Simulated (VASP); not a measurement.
# CeO (Pm-3m) in VASP: notebook

The runs below take CeO through single point, with PBE+U.

Program: VASP 6.6.1. These are calculated values, not measurements. Logs are shortened: lines on timing, memory, paths and dates and some standing lists are left out, and cuts for length are marked.

## Step 1: The cell of the first run

The structure is cubic, space group Pm-3m (No. 221). Conventional cell: a = 2.888 Å, b = 2.888 Å, c = 2.888 Å, α = 90.00°, β = 90.00°, γ = 90.00°. Within 3.3 Å of Ce (site symmetry m-3m) lie 8 O at 2.50 Å and 6 Ce at 2.89 Å. O (site symmetry m-3m) has 8 Ce at 2.50 Å and 6 O at 2.89 Å within 3.3 Å.

## Step 2: Single point, PBE+U, collinear spin, ferromagnetic start

Contents of INCAR:

```
PREC = Accurate
ENCUT = 600
EDIFF = 1E-6
ISMEAR = 0
SIGMA = 0.05
LREAL = F
LASPH = T
NELM = 200
ALGO = Normal
ISIF = 2
LWAVE = F
LCHARG = T
ISPIN = 2
MAGMOM = 1 0
LORBIT = 11
LMAXMIX = 6
LDAU = T
LDAUTYPE = 1
LDAUL = 3 -1
LDAUU = 4 0
LDAUJ = 0.5 0
LDAUPRINT = 1
GGA = PE
LELF = T
LVHAR = T
NBANDS = 20
GGA_COMPAT = F
```

Contents of KPOINTS:

```
Automatic mesh
0
Gamma
  7 7 7
```

Contents of POSCAR:

```
CeO
1.0
    2.8880971600      0.0000000000      0.0000000000
    0.0000000000      2.8880971600      0.0000000000
    0.0000000000      0.0000000000      2.8880971600
Ce O
1 1
Direct
    0.0000000000      0.0000000000      0.0000000000
    0.5000000000      0.5000000000      0.5000000000
```

Potentials or basis: VASP PAW PBE potentials, release 64 (Ce, O).

Launch:

```console
$ cat potpaw_PBE.64/Ce/POTCAR potpaw_PBE.64/O/POTCAR > POTCAR
$ mpirun -np 1 vasp_std > vasp.out
```

OUTCAR:

```text
PREC = Accurate
   ENCUT = 600
   EDIFF = 1E-6
   ISMEAR = 0
   LREAL = F
   LASPH = T
   NELM = 200
   ISIF = 2
   ISPIN = 2
   LORBIT = 11
   GGA = PE

 ion  position               nearest neighbor table
   1  0.000  0.000  0.000-   2 2.50   2 2.50   2 2.50   2 2.50   2 2.50   2 2.50   2 2.50   2 2.50

   2  0.500  0.500  0.500-   1 2.50   1 2.50   1 2.50   1 2.50   1 2.50   1 2.50   1 2.50   1 2.50

  LATTYP: Found a simple cubic cell.
 ALAT       =     2.8880971600

  Lattice vectors:

 A1 = (   2.8880971600,   0.0000000000,   0.0000000000)
 A2 = (   0.0000000000,   2.8880971600,   0.0000000000)
 A3 = (   0.0000000000,   0.0000000000,   2.8880971600)

Analysis of symmetry for initial positions (statically):
=====================================================================
 Subroutine PRICEL returns:
 Original cell was already a primitive cell.

 Routine SETGRP: Setting up the symmetry group for a
 simple cubic supercell.

 Subroutine GETGRP returns: Found 48 space group operations
 (whereof 48 operations were pure point group operations)
 out of a pool of 48 trial point group operations.

The static configuration has the point symmetry O_h .

Analysis of symmetry for dynamics (positions and initial velocities):
=====================================================================
 Subroutine PRICEL returns:
 Original cell was already a primitive cell.

 Routine SETGRP: Setting up the symmetry group for a
 simple cubic supercell.

 Subroutine GETGRP returns: Found 48 space group operations
 (whereof 48 operations were pure point group operations)
 out of a pool of 48 trial point group operations.

The dynamic configuration has the point symmetry O_h .

Analysis of structural, dynamic, and magnetic symmetry:
=====================================================================
 Subroutine PRICEL returns:
 Original cell was already a primitive cell.

 Routine SETGRP: Setting up the symmetry group for a
 simple cubic supercell.

 Subroutine GETGRP returns: Found 48 space group operations
 (whereof 48 operations were pure point group operations)
 out of a pool of 48 trial point group operations.

The overall configuration has the point symmetry O_h .

 Subroutine INISYM returns: Found 48 space group operations
 (whereof 48 operations are pure point group operations),
 and found     1 'primitive' translations

----------------------------------------------------------------------------------------

                                     Primitive cell

  volume of cell :      24.0899

  direct lattice vectors                    reciprocal lattice vectors
     2.888097160  0.000000000  0.000000000     0.346248739  0.000000000  0.000000000
     0.000000000  2.888097160  0.000000000     0.000000000  0.346248739  0.000000000
     0.000000000  0.000000000  2.888097160     0.000000000  0.000000000  0.346248739

  length of vectors
[... 123 lines left out ...]

spin component  1

  0.1891  0.0000  0.1352 -0.0000  0.0000 -0.0000 -0.0000
  0.0000  0.0408  0.0000 -0.0000  0.0000  0.0000  0.0000
  0.1352  0.0000  0.1193 -0.0000 -0.0000 -0.0000 -0.0000
 -0.0000 -0.0000 -0.0000  0.2939  0.0000 -0.0000  0.0000
  0.0000  0.0000 -0.0000  0.0000  0.1193  0.0000 -0.1352
 -0.0000  0.0000 -0.0000 -0.0000  0.0000  0.0146 -0.0000
 -0.0000  0.0000 -0.0000  0.0000 -0.1352 -0.0000  0.1891

spin component  2

  0.0243  0.0000  0.0082 -0.0000  0.0000 -0.0000 -0.0000
  0.0000  0.0360  0.0000 -0.0000  0.0000  0.0000  0.0000
  0.0082  0.0000  0.0201 -0.0000 -0.0000 -0.0000 -0.0000
 -0.0000 -0.0000 -0.0000  0.0307  0.0000  0.0000  0.0000
  0.0000  0.0000 -0.0000  0.0000  0.0201  0.0000 -0.0082
 -0.0000  0.0000 -0.0000  0.0000  0.0000  0.0137 -0.0000
 -0.0000  0.0000 -0.0000  0.0000 -0.0082 -0.0000  0.0243

 occupancies and eigenvectors

  o =  0.0137  v =  0.0000  0.0000  0.0000  0.0000  0.0000  0.0000  0.0000 -0.0078 -0.0000  0.0100 -0.0000 -0.0236  0.9995 -0.0183      0.0000  0.0000  0.0000  0.0000  0.0000  0.0000  0.0000  0.0000  0.0000  0.0000  0.0000  0.0000  0.0000  0.0000
  o =  0.0137  v =  0.0000  0.0000  0.0000  0.0000  0.0000  0.0000  0.0000  0.6122 -0.0000 -0.7903 -0.0000 -0.0181  0.0120 -0.0140      0.0000  0.0000  0.0000  0.0000  0.0000  0.0000  0.0000  0.0000  0.0000  0.0000  0.0000  0.0000  0.0000  0.0000
  o =  0.0137  v =  0.0000  0.0000  0.0000  0.0000  0.0000  0.0000  0.0000 -0.0138  0.0000  0.0178  0.0000 -0.7900 -0.0301 -0.6119      0.0000  0.0000  0.0000  0.0000  0.0000  0.0000  0.0000  0.0000  0.0000  0.0000  0.0000  0.0000  0.0000  0.0000
  o =  0.0146  v = -0.6122 -0.0000  0.7903  0.0000  0.0185  0.0033  0.0143  0.0000  0.0000  0.0000  0.0000  0.0000  0.0000  0.0000      0.0000  0.0000  0.0000  0.0000  0.0000  0.0000  0.0000  0.0000  0.0000  0.0000  0.0000  0.0000  0.0000  0.0000
  o =  0.0146  v = -0.0008  0.0000  0.0010 -0.0000  0.0671 -0.9964  0.0520  0.0000  0.0000  0.0000  0.0000  0.0000  0.0000  0.0000      0.0000  0.0000  0.0000  0.0000  0.0000  0.0000  0.0000  0.0000  0.0000  0.0000  0.0000  0.0000  0.0000  0.0000
  o =  0.0146  v =  0.0144 -0.0000 -0.0186  0.0000  0.7875  0.0848  0.6100  0.0000  0.0000  0.0000  0.0000  0.0000  0.0000  0.0000      0.0000  0.0000  0.0000  0.0000  0.0000  0.0000  0.0000  0.0000  0.0000  0.0000  0.0000  0.0000  0.0000  0.0000
  o =  0.0307  v =  0.0000  0.0000  0.0000  0.0000  0.0000  0.0000  0.0000  0.0610  0.0000  0.0473  0.0016 -0.6105 -0.0000  0.7882      0.0000  0.0000  0.0000  0.0000  0.0000  0.0000  0.0000  0.0000  0.0000  0.0000  0.0000  0.0000  0.0000  0.0000
  o =  0.0307  v =  0.0000  0.0000  0.0000  0.0000  0.0000  0.0000  0.0000 -0.7879  0.0000 -0.6103 -0.0282 -0.0473  0.0000  0.0611      0.0000  0.0000  0.0000  0.0000  0.0000  0.0000  0.0000  0.0000  0.0000  0.0000  0.0000  0.0000  0.0000  0.0000
  o =  0.0307  v =  0.0000  0.0000  0.0000  0.0000  0.0000  0.0000  0.0000  0.0223 -0.0000  0.0173 -0.9996  0.0004 -0.0000 -0.0005      0.0000  0.0000  0.0000  0.0000  0.0000  0.0000  0.0000  0.0000  0.0000  0.0000  0.0000  0.0000  0.0000  0.0000
  o =  0.0360  v =  0.0000  0.0000  0.0000  0.0000  0.0000  0.0000  0.0000 -0.0000 -1.0000 -0.0000  0.0000 -0.0000 -0.0000  0.0000      0.0000  0.0000  0.0000  0.0000  0.0000  0.0000  0.0000  0.0000  0.0000  0.0000  0.0000  0.0000  0.0000  0.0000
  o =  0.0408  v =  0.0000  1.0000  0.0000  0.0000 -0.0000  0.0000  0.0000  0.0000  0.0000  0.0000  0.0000  0.0000  0.0000  0.0000      0.0000  0.0000  0.0000  0.0000  0.0000  0.0000  0.0000  0.0000  0.0000  0.0000  0.0000  0.0000  0.0000  0.0000
  o =  0.2939  v =  0.0000 -0.0000  0.0000  0.0450 -0.6118 -0.0000  0.7898  0.0000  0.0000  0.0000  0.0000  0.0000  0.0000  0.0000      0.0000  0.0000  0.0000  0.0000  0.0000  0.0000  0.0000  0.0000  0.0000  0.0000  0.0000  0.0000  0.0000  0.0000
  o =  0.2939  v =  0.7906 -0.0000  0.6124 -0.0000  0.0000 -0.0000 -0.0000  0.0000  0.0000  0.0000  0.0000  0.0000  0.0000  0.0000      0.0000  0.0000  0.0000  0.0000  0.0000  0.0000  0.0000  0.0000  0.0000  0.0000  0.0000  0.0000  0.0000  0.0000
  o =  0.2939  v = -0.0000  0.0000 -0.0000 -0.9990 -0.0275  0.0000  0.0356  0.0000  0.0000  0.0000  0.0000  0.0000  0.0000  0.0000      0.0000  0.0000  0.0000  0.0000  0.0000  0.0000  0.0000  0.0000  0.0000  0.0000  0.0000  0.0000  0.0000  0.0000

 number of electron      17.9999998 magnetization       0.9862059

 Free energy of the ion-electron system (eV)
  ---------------------------------------------------
  ext. energy  EPLUGINS =         0.00000000
  ---------------------------------------------------
  free energy    TOTEN  =       -13.04362089 eV

  energy without entropy =      -13.04121615  energy(sigma->0) =      -13.04241852

 E-fermi :  13.8748     XC(G=0): -13.2378

 val. band max:       13.8724105933   @ k =   0.2857   0.2857   0.2857
 cond. band min:      13.9065265629   @ k =   0.2857   0.2857   0.2857
 fundamental gap:      0.0341159696
 Fermi energy:        13.8748148438

 spin component 1

 k-point     1 :       0.0000    0.0000    0.0000
  band No.  band energies     occupation
      1     -22.9073      1.00000
      2      -6.7277      1.00000
      3      -3.2735      1.00000
      4      -3.2735      1.00000
      5      -3.2735      1.00000
      6       9.2792      1.00000
[... 436 lines left out ...]
      6       4.8256      1.00000
[... 12 lines left out ...]
     19      25.0870      0.00000
     20      25.0870      0.00000
 Fermi energy:        13.8748148438

 spin component 2

 k-point     1 :       0.0000    0.0000    0.0000
  band No.  band energies     occupation
      1     -22.4763      1.00000
      2      -6.7253      1.00000
      3      -2.9028      1.00000
      4      -2.9028      1.00000
      5      -2.9028      1.00000
      6       9.3631      1.00000
[... 449 lines left out ...]
     19      25.5864      0.00000
     20      25.5864      0.00000

------------------------ aborting loop because EDIFF is reached ----------------------------------------

  FORCE on cell =-STRESS in cart. coord.  units (eV):
  Direction    XX          YY          ZZ          XY          YZ          ZX
  --------------------------------------------------------------------------------------
  -------------------------------------------------------------------------------------
  Total        7.7618702      7.7618702      7.7618702     -0.0000000     -0.0000000      0.0000000
  in kB      516.2280037    516.2280037    516.2280037     -0.0000000     -0.0000000      0.0000000
  external PRESSURE =     516.2280037 kB  Pullay stress =       0.0000000 kB

 VOLUME and BASIS-vectors are now :
 -----------------------------------------------------------------------------
  energy-cutoff  :      600.00
  volume of cell :       24.09
      direct lattice vectors                 reciprocal lattice vectors
     2.888097160  0.000000000  0.000000000     0.346248739  0.000000000  0.000000000
     0.000000000  2.888097160  0.000000000     0.000000000  0.346248739  0.000000000
     0.000000000  0.000000000  2.888097160     0.000000000  0.000000000  0.346248739

 POSITION                                       TOTAL-FORCE (eV/Angst)
 -----------------------------------------------------------------------------------
      0.00000      0.00000      0.00000         0.000000      0.000000      0.000000
      1.44405      1.44405      1.44405         0.000000      0.000000      0.000000
 -----------------------------------------------------------------------------------
    total drift:                                0.000000      0.000000     -0.000000

  FREE ENERGIE OF THE ION-ELECTRON SYSTEM (eV)
  ---------------------------------------------------
  free  energy   TOTEN  =       -13.0436208950 eV

  energy  without entropy=      -13.0412161511  energy(sigma->0) =      -13.04241852

 total charge

# of ion       s       p       d       f       tot
--------------------------------------------------
    1        2.031   5.702   1.459   1.123  10.316
    2        1.566   3.482   0.000   0.000   5.048
--------------------------------------------------
tot          3.597   9.185   1.459   1.123  15.364

 magnetization (x)

# of ion       s       p       d       f       tot
--------------------------------------------------
    1        0.004   0.002   0.153   0.794   0.952
    2        0.006  -0.024   0.000   0.000  -0.018
--------------------------------------------------
tot          0.009  -0.022   0.153   0.794   0.934
```

It took 47 s on 1 thread of AMD EPYC 7R43 (Zen 3), shared host; peak memory 0.13 GiB.

Results:

* Free energy: -13.0436 eV
* Pressure: 51.6 GPa
* Net moment: 0.99 μB per cell
* Site moments: Ce +0.95; O -0.02 μB
* Valence electrons inside the program's atomic spheres: Ce 10.32; O 5.05

Levels at points of the mesh, in eV from the Fermi level:
Spin up:
| k point | band 8 | band 9 | band 10 | band 11 | band 12 | band 13 |
| --- | --- | --- | --- | --- | --- | --- |
| (0.00, 0.00, 0.00) | -4.60 | -3.60 | -3.60 | 1.06 | 1.06 | 1.06 |
Spin down:
```
           k point  band 5  band 6  band 7  band 8  band 9  band 10  band 11  band 12  band 13  band 14
(0.00, 0.00, 0.00)  -16.78   -4.51   -4.51   -4.51   -3.15    -3.15     1.47     1.47     1.47     2.02
```

Eigenvalues of the final occupation matrices:
```tsv
site	spin	trace	eigenvalues
site 1 f	1	0.97	0.01 0.01 0.01 0.04 0.29 0.29 0.29
site 1 f	2	0.17	0.01 0.01 0.01 0.03 0.03 0.03 0.04
```

Caveat: the magnetic or orbital state may not be the lowest; the cell stands under pressure; spin-orbit coupling is left out, which moves the levels of the heavy elements. The state reached can hang on the start; a lower one may exist.

## Step 3: Single point, PBE+U, collinear spin, ferromagnetic start

Contents of INCAR:

```
PREC = Accurate ; ENCUT = 600
EDIFF = 1E-6 ; ISMEAR = 0
SIGMA = 0.05 ; LREAL = F
LASPH = T ; NELM = 200
ALGO = Normal ; ISIF = 2
LWAVE = F ; LCHARG = F
ISPIN = 2 ; MAGMOM = 1.01 0
LORBIT = 11 ; LMAXMIX = 6
LDAU = T ; LDAUTYPE = 1
LDAUL = 3 -1 ; LDAUU = 4 0
LDAUJ = 0.5 0 ; LDAUPRINT = 1
GGA = PE ; NBANDS = 20
GGA_COMPAT = F
```

Contents of KPOINTS:

```
regular mesh
0
Gamma
  7 7 7
```

POSCAR is that of step 2.

Potentials or basis: VASP PAW PBE potentials, release 64 (Ce, O).

Launch:

```console
$ cat potpaw_PBE.64/Ce/POTCAR potpaw_PBE.64/O/POTCAR > POTCAR
$ mpirun -np 1 vasp_std > vasp.out
```

Wall time 46 s (1 thread of AMD EPYC 7R43 (Zen 3), shared host); peak memory 0.13 GiB.

The run converged. Its results:

| Item | Value |
| --- | --- |
| Free energy | -13.0436 eV |
| Pressure | 51.6 GPa |
| Net moment | 0.99 μB per cell |
| Site moments | Ce +0.95; O -0.02 μB |
| Valence electrons inside the program's atomic spheres | Ce 10.32; O 5.05 |

Levels at points of the mesh, in eV from the Fermi level:
Spin up:
```csv
k point,band 7,band 8,band 9,band 10,band 11,band 12,band 13,band 14
"(0.00, 0.00, 0.00)",-4.60,-4.60,-3.60,-3.60,1.06,1.06,1.06,1.20
```
Spin down:
```
           k point  band 6  band 7  band 8  band 9  band 10  band 11  band 12  band 13
(0.00, 0.00, 0.00)   -4.51   -4.51   -4.51   -3.15    -3.15     1.47     1.47     1.47
```

Eigenvalues of the final occupation matrices:
```csv
site,spin,trace,eigenvalues
site 1 f,1,0.97,0.01 0.01 0.01 0.04 0.29 0.29 0.29
site 1 f,2,0.17,0.01 0.01 0.01 0.03 0.03 0.03 0.04
```

Caveat: the magnetic or orbital state may not be the lowest; the cell stands under pressure; spin-orbit coupling is left out, which moves the levels of the heavy elements. The state reached can hang on the start; a lower one may exist.
